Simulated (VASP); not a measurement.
# ScGa3N2 (P4mm) in VASP: a series of runs

Runs on ScGa3N2. Level: PBE. Tasks: relaxation of cell and atoms, single point.

Program: VASP 6.6.1. These are calculated values, not measurements. Logs are shortened: lines on timing, memory, paths and dates and some standing lists are left out, and cuts for length are marked.

### Step 1. The cell of the first run

Symmetry: P4mm, No. 99, tetragonal system. The conventional cell has a = 4.058 Å, b = 4.058 Å, c = 7.111 Å, α = 90.00°, β = 90.00°, γ = 90.00°. Within 3.1 Å of Sc (site symmetry 4mm) lie 4 N at 2.35 Å. Ga (site symmetry 2mm) has 1 N at 2.31 Å and 6 Ga at 2.87 to 2.94 Å within 3.1 Å. Within 3.9 Å of Ga (site symmetry 4mm) lie 4 Ga at 2.94 Å and 4 Sc at 3.23 Å and 4 N at 3.35 Å. N (site symmetry 2mm) has 1 Ga at 2.31 Å and 2 Sc at 2.35 Å and 4 N at 2.87 Å within 3.1 Å.

The cell was generated, and may not be a known phase.

### Step 2. Relaxation of cell and atoms, PBE

INCAR

```
SYSTEM = ScGa3N2
PREC     = Accurate       ! precision mode
ENCUT    = 600            ! plane-wave cutoff, eV
EDIFF    = 1E-7           ! SCF threshold, eV
ISMEAR   = 0              ! smearing method
SIGMA    = 0.1            ! smearing width, eV
LREAL    = .FALSE.        ! projectors in reciprocal space
LASPH    = .TRUE.         ! aspherical terms in the spheres
NELM     = 60             ! most SCF steps
ALGO     = Normal         ! electronic algorithm
ISIF     = 3              ! what is computed and relaxed
LWAVE    = .FALSE.        ! write WAVECAR
LCHARG   = .FALSE.        ! write CHGCAR
GGA      = PE             ! functional
IBRION   = 2              ! ionic algorithm
NSW      = 90             ! ionic steps
EDIFFG   = -0.04          ! ionic threshold
```

KPOINTS

```
regular mesh
0
G
  4 4 4
  0 0 0
```

POSCAR

```
ScGa3N2
1.0
    4.0575474900      0.0000000000      0.0000000000
    0.0000000000      4.0575474900      0.0000000000
    0.0000000000      0.0000000000      7.1113915500
Sc Ga N
1 3 2
Direct
    0.5000000000      0.5000000000      0.6911311100
    0.0000000000      0.5000000000      0.1981890000
    0.5000000000      0.0000000000      0.1981890000
    0.0000000000      0.0000000000      0.8990588900
    0.0000000000      0.5000000000      0.5234104100
    0.5000000000      0.0000000000      0.5234104100
```

Potentials or basis: VASP PAW PBE potentials, release 64 (Sc_sv, Ga_d, N).

Run with:

```console
$ cat potpaw_PBE.64/Sc_sv/POTCAR potpaw_PBE.64/Ga_d/POTCAR potpaw_PBE.64/N/POTCAR > POTCAR
$ mpirun -np 1 vasp_std > vasp.out
```

OUTCAR:

```text
SYSTEM = ScGa3N2
   PREC = Accurate
   ENCUT = 600
   EDIFF = 1E-7
   ISMEAR = 0
   LREAL = .FALSE.
   LASPH = .TRUE.
   NELM = 60
   ISIF = 3
   GGA = PE
   IBRION = 2
   NSW = 90
   EDIFFG = -0.04

 ion  position               nearest neighbor table
   1  0.500  0.500  0.691-   5 2.35   6 2.35   6 2.35   5 2.35
   2  0.000  0.500  0.198-   5 2.31   3 2.87   3 2.87   3 2.87   3 2.87
   3  0.500  0.000  0.198-   6 2.31   2 2.87   2 2.87   2 2.87   2 2.87
   4  0.000  0.000  0.899-
   5  0.000  0.500  0.523-   2 2.31   1 2.35   1 2.35
   6  0.500  0.000  0.523-   3 2.31   1 2.35   1 2.35

  LATTYP: Found a simple tetragonal cell.
 ALAT       =     4.0575474900
 C/A-ratio  =     1.7526329803

  Lattice vectors:

 A1 = (   4.0575474900,   0.0000000000,   0.0000000000)
 A2 = (   0.0000000000,   4.0575474900,   0.0000000000)
 A3 = (   0.0000000000,   0.0000000000,   7.1113915500)

Analysis of symmetry for initial positions (statically):
=====================================================================
 Subroutine PRICEL returns:
 Original cell was already a primitive cell.

 Routine SETGRP: Setting up the symmetry group for a
 simple tetragonal supercell.

 Subroutine GETGRP returns: Found  8 space group operations
 (whereof  8 operations were pure point group operations)
 out of a pool of 16 trial point group operations.

The static configuration has the point symmetry C_4v.

Analysis of symmetry for dynamics (positions and initial velocities):
=====================================================================
 Subroutine PRICEL returns:
 Original cell was already a primitive cell.

 Routine SETGRP: Setting up the symmetry group for a
 simple tetragonal supercell.

 Subroutine GETGRP returns: Found  8 space group operations
 (whereof  8 operations were pure point group operations)
 out of a pool of 16 trial point group operations.

The dynamic configuration has the point symmetry C_4v.

 Subroutine INISYM returns: Found  8 space group operations
 (whereof  8 operations are pure point group operations),
 and found     1 'primitive' translations

----------------------------------------------------------------------------------------

                                     Primitive cell

  volume of cell :     117.0798

  direct lattice vectors                    reciprocal lattice vectors
     4.057547490  0.000000000  0.000000000     0.246454294  0.000000000  0.000000000
     0.000000000  4.057547490  0.000000000     0.000000000  0.246454294  0.000000000
     0.000000000  0.000000000  7.111391550     0.000000000  0.000000000  0.140619454

  length of vectors
     4.057547490  4.057547490  7.111391550     0.246454294  0.246454294  0.140619454

  position of ions in fractional coordinates (direct lattice)
     0.500000000  0.500000000  0.691131110
     0.000000000  0.500000000  0.198189000
     0.500000000  0.000000000  0.198189000
     0.000000000  0.000000000  0.899058890
     0.000000000  0.500000000  0.523410410
     0.500000000  0.000000000  0.523410410

  ion indices of the primitive-cell ions
   primitive index   ion index
                 1           1
                 2           2
                 3           3
                 4           4
                 5           5
                 6           6

----------------------------------------------------------------------------------------

 KPOINTS: regular mesh

Automatic generation of k-mesh.
 Grid dimensions read from file:
 generate k-points for:    4    4    4

 Generating k-lattice:

  Cartesian coordinates                     Fractional coordinates (reciprocal lattice)
     0.061613573  0.000000000  0.000000000     0.250000000  0.000000000  0.000000000
     0.000000000  0.061613573  0.000000000     0.000000000  0.250000000  0.000000000
     0.000000000  0.000000000  0.035154864     0.000000000  0.000000000  0.250000000

  Length of vectors
     0.061613573  0.061613573  0.035154864

  Shift w.r.t. Gamma in fractional coordinates (k-lattice)
     0.000000000  0.000000000  0.000000000

 Subroutine IBZKPT returns following result:
 ===========================================

 Found     18 irreducible k-points:

 Following reciprocal coordinates:
            Coordinates               Weight
  0.000000  0.000000  0.000000      1.000000
  0.250000  0.000000  0.000000      4.000000
  0.500000  0.000000  0.000000      2.000000
  0.250000  0.250000  0.000000      4.000000
  0.500000  0.250000  0.000000      4.000000
  0.500000  0.500000  0.000000      1.000000
[... 10 lines left out ...]
  0.500000  0.250000  0.500000      4.000000
  0.500000  0.500000  0.500000      1.000000
   k-points           NKPTS =     18   k-points in BZ     NKDIM =     18   number of bands    NBANDS=     36
   number of dos      NEDOS =    301   number of ions     NIONS =      6
   total plane-waves  NPLWV =  61440
   dimension x,y,z NGX =    32 NGY =   32 NGZ =   60
   dimension x,y,z NGXF=    64 NGYF=   64 NGZF=  120
   ions per type =               1   3   2
   NGX,Y,Z   is equivalent  to a cutoff of  13.11, 13.11, 14.03 a.u.
   NGXF,Y,Z  is equivalent  to a cutoff of  26.22, 26.22, 28.05 a.u.
 SYSTEM =  ScGa3N2
   PREC   = accura    normal or accurate (medium, high low for compatibility)
   ISTART =      0    job   : 0-new  1-cont  2-samecut
   ICHARG =      2    charge: 1-file 2-atom 10-const
   ISPIN  =      1    spin polarized calculation?
   LNONCOLLINEAR =      F non collinear calculations
   LSORBIT =      F    spin-orbit coupling
   LASPH  =      T    aspherical Exc in radial PAW
   ENCUT  =  600.0 eV  44.10 Ry    6.64 a.u.   8.10  8.10 14.20*2*pi/ulx,y,z
   NELM   =     60;   NELMIN=  2; NELMDL= -5     # of ELM steps
   EDIFF  = 0.1E-06   stopping-criterion for ELM
   LREAL  =      F    real-space projection
   EDIFFG = -.4E-01   stopping-criterion for IOM
   NSW    =     90    number of steps for IOM
   IBRION =      2    ionic relax: 0-MD 1-quasi-New 2-CG
   NFREE  =      1    steps in history (QN), initial steepest desc. (CG)
   ISIF   =      3    stress and relaxation
   ISYM   =      2    0-nonsym 1-usesym 2-fastsym
   POTIM  = 0.5000    time-step for ionic-motion
   TEBEG  =    0.0;   TEEND  =   0.0 temperature during run
   PSTRESS=    0.0 pullay stress
   NELECT =      60.0000    total number of electrons
   NUPDOWN=      -1.0000    fix difference up-down
   EMIN   =  10.00;   EMAX   =-10.00  energy-range for DOS
   EFERMI =   0.00;   METHOD = LEGACY
   ISMEAR =     0;   SIGMA  =   0.10  broadening in eV -4-tet -1-fermi 0-gaus
   EFERMI_NEDOS =   21; number of points for ismear=-14 and -15
   IALGO  =     38    algorithm
   IMIX   =      4    mixing-type and parameters
     AMIX     =   0.40;   BMIX     =  1.00
     AMIX_MAG =   1.60;   BMIX_MAG =  1.00
  volume/ion in A,a.u.               =      19.51       131.68
  Fermi-wavevector in a.u.,A,eV,Ry     =   1.310080  2.475693 23.351827  1.716311
  Thomas-Fermi vector in A             =   2.440635
   LORBIT       =      0    0 simple, 1 ext, 2 COOP (PROOUT), +10 PAW based schemes
   GGA     = PE    functional components
   LHFCALC =     F    Hartree Fock is set to
   AEXX    =    0.0000 exact exchange contribution
   IVDW    =     0    specifies the selected vdW correction
   LEPSILON=     F    determine dielectric tensor
   LRPA    =     F    only Hartree local field effects (RPA)
 conjugate gradient relaxation of ions
 non-spin polarized calculation
 Gauss-broadening in eV      SIGMA  =   0.10
  energy-cutoff  :      600.00
  volume of cell :      117.08
 maximum number of plane-waves:      3948
   NGX = 17   NGY = 17   NGZ = 29

--------------------------------------- Ionic step        1  -------------------------------------------

 number of electron      60.0000043 magnetization

 Free energy of the ion-electron system (eV)
  ---------------------------------------------------
  ext. energy  EPLUGINS =         0.00000000
  ---------------------------------------------------
  free energy    TOTEN  =       -28.72799895 eV

  energy without entropy =      -28.70937230  energy(sigma->0) =      -28.71868563

 E-fermi :   2.8843     XC(G=0):  -9.8450

 val. band max:        2.8638499563   @ k =   0.5000   0.5000   0.5000
 cond. band min:       2.9138650516   @ k =   0.0000   0.0000   0.2500
 fundamental gap:      0.0500150953
 Fermi energy:         2.8843396937

 k-point     1 :       0.0000    0.0000    0.0000
  band No.  band energies     occupation
      1     -46.4631      2.00000
      2     -25.1560      2.00000
      3     -24.9962      2.00000
      4     -24.9962      2.00000
      5     -12.0618      2.00000
      6     -11.9888      2.00000
[... 804 lines left out ...]
  FREE ENERGIE OF THE ION-ELECTRON SYSTEM (eV)
  ---------------------------------------------------
  free  energy   TOTEN  =       -30.9788095983 eV

  energy  without entropy=      -30.9514154269  energy(sigma->0) =      -30.96511251

[... ionic steps 4 to 64 ...]

--------------------------------------- Ionic step       65  -------------------------------------------

 number of electron      60.0000034 magnetization

------------------------ aborting loop because EDIFF is reached ----------------------------------------

  FORCE on cell =-STRESS in cart. coord.  units (eV):
  Direction    XX          YY          ZZ          XY          YZ          ZX
  --------------------------------------------------------------------------------------
  -------------------------------------------------------------------------------------
  Total       -0.2557145     -0.2557145     -0.3231224      0.0000000     -0.0000000      0.0000000
  in kB       -4.6755370     -4.6755370     -5.9080366      0.0000000     -0.0000000      0.0000000
  external PRESSURE =      -5.0863702 kB  Pullay stress =       0.0000000 kB
[... 65 lines left out ...]
  energy  without entropy=      -33.8228563109  energy(sigma->0) =      -33.82708776

--------------------------------------- Ionic step       67  -------------------------------------------

 number of electron      60.0000036 magnetization

 Free energy of the ion-electron system (eV)
  ---------------------------------------------------
  ext. energy  EPLUGINS =         0.00000000
  ---------------------------------------------------
  free energy    TOTEN  =       -33.83142990 eV

  energy without entropy =      -33.82302154  energy(sigma->0) =      -33.82722572

 E-fermi :   6.0928     XC(G=0): -11.1829

 val. band max:        6.0615718367   @ k =   0.0000   0.0000   0.2500
 cond. band min:       6.1682579606   @ k =   0.2500   0.0000   0.5000
 fundamental gap:      0.1066861240
 Fermi energy:         6.0928402488

 k-point     1 :       0.0000    0.0000    0.0000
  band No.  band energies     occupation
      1     -43.7249      2.00000
      2     -22.4241      2.00000
      3     -22.3695      2.00000
      4     -22.3695      2.00000
      5     -10.8378      2.00000
      6     -10.4721      2.00000
[... 724 lines left out ...]
  FREE ENERGIE OF THE ION-ELECTRON SYSTEM (eV)
  ---------------------------------------------------
  free  energy   TOTEN  =       -33.8314298976 eV

  energy  without entropy=      -33.8230215359  energy(sigma->0) =      -33.82722572

 reached required accuracy - stopping structural energy minimisation
```

Run time: 38 min. Hardware: 1 thread of Intel Xeon 6975P-C (Granite Rapids), shared host; peak memory 0.31 GiB.

What came out:

```yaml
Free_energy: -33.8314 eV
Relaxed_volume: 14.57 Å³/atom
Relaxed_cell: a = 4.078 Å, b = 4.078 Å, c = 5.257 Å, α = 90.00°, β = 90.00°, γ = 90.00°
Space_group_after_relaxing_to_0.1_Å: P4mm (No. 99)
Energy_gained_by_relaxing: 850.6 meV/atom
Ionic_steps: 67
Pressure_after_relaxing: 0.0 GPa
Largest_force_after_relaxing: 0.035 eV/Å
Band_gap_on_the_k_mesh: zero (bands 30 and 31 overlap by 2.63 eV)
```

Forces in eV/Å, atoms in the order of the input:
```
Sc   0.000  0.000  0.004
Ga   0.000  0.000  0.035
Ga   0.000  0.000  0.035
Ga   0.000  0.000 -0.009
N    0.000  0.000 -0.033
N    0.000  0.000 -0.033
```

The path:
| step | energy change (eV) | largest force (eV/Å) | pressure (GPa) | volume (Å³) |
| --- | --- | --- | --- | --- |
| 1 | 0.0000 | 4.0446 | -14.25 | 117.08 |
| 3 | -2.2508 | 0.7563 | 2.82 | 91.25 |
| 5 | -2.4042 | 0.7334 | 2.71 | 93.36 |
| 7 | -2.4955 | 0.5783 | -1.98 | 99.44 |
| 9 | -2.6688 | 0.8023 | -0.16 | 99.07 |
| 11 | -2.6572 | 3.8941 | 0.13 | 95.95 |
| 13 | -3.0564 | 2.0257 | 0.43 | 97.97 |
| 15 | -3.1955 | 2.2939 | -1.46 | 97.90 |
| 17 | -3.4902 | 2.0148 | -2.84 | 96.79 |
| 19 | -4.1616 | 0.7926 | -5.20 | 91.65 |
| 21 | -4.3023 | 0.3650 | 0.71 | 85.77 |
| 23 | -4.3223 | 0.2518 | 0.68 | 85.88 |
| 25 | -4.3426 | 0.1448 | -0.25 | 86.88 |
| 27 | -4.3420 | 0.1949 | -3.53 | 89.07 |
| 29 | -4.3496 | 0.1792 | -1.95 | 87.95 |
| 31 | -4.3539 | 0.1929 | -2.11 | 88.01 |
| 33 | -4.3715 | 0.2228 | -2.68 | 88.25 |
| 35 | -4.4040 | 0.5414 | -3.83 | 89.24 |
| 37 | -4.4073 | 0.4338 | -3.80 | 89.04 |
| 39 | -4.4200 | 0.4981 | -3.66 | 89.02 |
| 41 | -4.3839 | 1.0165 | -2.07 | 88.89 |
| 43 | -4.4560 | 0.6391 | -3.03 | 88.84 |
| 45 | -4.4579 | 1.2953 | 0.12 | 87.73 |
| 47 | -4.5520 | 0.8544 | -1.54 | 88.12 |
| 49 | -4.8839 | 0.6849 | 0.26 | 86.58 |
| 51 | -4.9984 | 0.6129 | 3.35 | 84.93 |
| 53 | -5.0744 | 0.5649 | -1.46 | 88.52 |
| 55 | -5.0840 | 0.4043 | -0.63 | 87.97 |
| 57 | -5.0943 | 0.1459 | 0.24 | 87.63 |
| 59 | -5.0978 | 0.1100 | -0.10 | 87.92 |
| 61 | -5.1007 | 0.1235 | 0.88 | 86.87 |
| 63 | -5.1018 | 0.0890 | 0.48 | 87.22 |
| 65 | -5.1019 | 0.1000 | -0.51 | 87.63 |
| 67 | -5.1034 | 0.0351 | -0.03 | 87.41 |

Final structure:
```xyz
6
Lattice="4.0775 0.0000 0.0000 0.0000 4.0775 0.0000 0.0000 0.0000 5.2573" Properties=species:S:1:pos:R:3 pbc="T T T"
Sc    2.0388    2.0388    3.0050
Ga    0.0000    2.0388    0.6893
Ga    2.0388    0.0000    0.6893
Ga    4.0775    0.0000    3.8154
N     0.0000    2.0388    3.8742
N     2.0388    0.0000    3.8742
```

Caveat: the k points lie up to 0.39 Å⁻¹ apart in the final cell, too coarse for converged energies and pressures of a metal; the volume moved by over 15 % at a fixed basis, so the end points are rough.

### Step 3. Single point, PBE, collinear spin, ferromagnetic start

This run uses another cell than the first one, of 18.00 Å³/atom.

INCAR

```
SYSTEM = ScGa3N2
PREC = Accurate
ENCUT = 520
EDIFF = 1E-6
ISMEAR = 0
SIGMA = 0.1
LREAL = .FALSE.
LASPH = .TRUE.
NELM = 150
ALGO = Normal
ISIF = 2
LWAVE = .FALSE.
LCHARG = .FALSE.
ISPIN = 2
MAGMOM = 0 0 0 0 1 1
LORBIT = 11
LMAXMIX = 4
GGA = PE
NBANDS = 43
```

KPOINTS

```
Automatic mesh
0
G
  4 4 4
  0 0 0
```

POSCAR

```
ScGa3N2
1.0
    3.9188681984      0.0000000000      0.0000000000
    0.0000000000      3.9188681984      0.0000000000
    0.0000000000      0.0000000000      7.0308175557
Sc Ga N
1 3 2
Direct
    0.5000000000      0.5000000000      0.6115252058
    0.0000000000      0.5000000000      0.2333005845
    0.5000000000      0.0000000000      0.2333005845
    0.0000000000      0.0000000000      0.9502577315
    0.0000000000      0.5000000000      0.5025023568
    0.5000000000      0.0000000000      0.5025023568
```

Potentials or basis: VASP PAW PBE potentials, release 64 (Sc_sv, Ga_d, N).

Run with:

```console
$ cat potpaw_PBE.64/Sc_sv/POTCAR potpaw_PBE.64/Ga_d/POTCAR potpaw_PBE.64/N/POTCAR > POTCAR
$ mpirun -np 1 vasp_std > vasp.out
```

Run time: 1.9 min. Hardware: 1 thread of Intel Xeon 6975P-C (Granite Rapids), shared host; peak memory 0.31 GiB.

It converged, with:

```yaml
Free_energy: -31.2614 eV
Pressure: 0.0 GPa
Largest_force: 0.107 eV/Å
Band_gap_on_the_k_mesh: zero (filled and empty bands overlap)
Net_moment: 0.00 μB per cell
Valence_electrons_inside_the_program's_atomic_spheres: Sc 9.58; Ga 11.68, 11.50 (each value once); N 3.62
```

Forces in eV/Å, atoms in the order of the input:
```
Sc   0.000  0.000  0.107
Ga   0.000  0.000 -0.016
Ga   0.000  0.000 -0.016
Ga   0.000  0.000  0.005
N    0.000  0.000 -0.040
N    0.000  0.000 -0.040
```

Levels at points of the mesh, in eV from the Fermi level:
Spin up:
```tsv
k point	band 27	band 28	band 29	band 30	band 31	band 32	band 33	band 34
(0.00, 0.00, 0.00)	-1.39	-0.04	-0.04	0.77	0.77	1.37	1.50	3.31
(0.50, 0.00, 0.00)	-2.23	-1.66	-1.34	-0.35	0.88	2.22	2.45	2.46
(0.50, 0.50, 0.00)	-2.36	-2.36	-1.66	-1.38	-1.20	1.21	2.40	2.40
(0.00, 0.00, 0.50)	-3.06	0.08	0.08	0.62	0.62	1.55	2.62	3.41
(0.50, 0.00, 0.50)	-2.23	-2.21	-1.63	-0.84	-0.02	2.14	3.34	3.47
(0.50, 0.50, 0.50)	-1.68	-1.68	-1.66	-1.46	-0.10	1.01	1.01	1.21
```
Spin down:
| k point | band 28 | band 29 | band 30 | band 31 | band 32 | band 33 |
| --- | --- | --- | --- | --- | --- | --- |
| (0.00, 0.00, 0.00) | -0.04 | -0.04 | 0.77 | 0.77 | 1.37 | 1.50 |
| (0.50, 0.00, 0.00) | -1.66 | -1.34 | -0.35 | 0.88 | 2.22 | 2.45 |
| (0.50, 0.50, 0.00) | -2.36 | -1.66 | -1.38 | -1.20 | 1.21 | 2.40 |
| (0.00, 0.00, 0.50) | 0.08 | 0.08 | 0.62 | 0.62 | 1.55 | 2.62 |
| (0.50, 0.00, 0.50) | -2.21 | -1.63 | -0.84 | -0.02 | 2.14 | 3.34 |
| (0.50, 0.50, 0.50) | -1.68 | -1.66 | -1.45 | -0.10 | 1.01 | 1.01 |

Caveat: the k points lie up to 0.40 Å⁻¹ apart, too coarse for converged energies and pressures of a metal.

The gap in the log of VASP goes by the Fermi energy; the results here count the filled bands.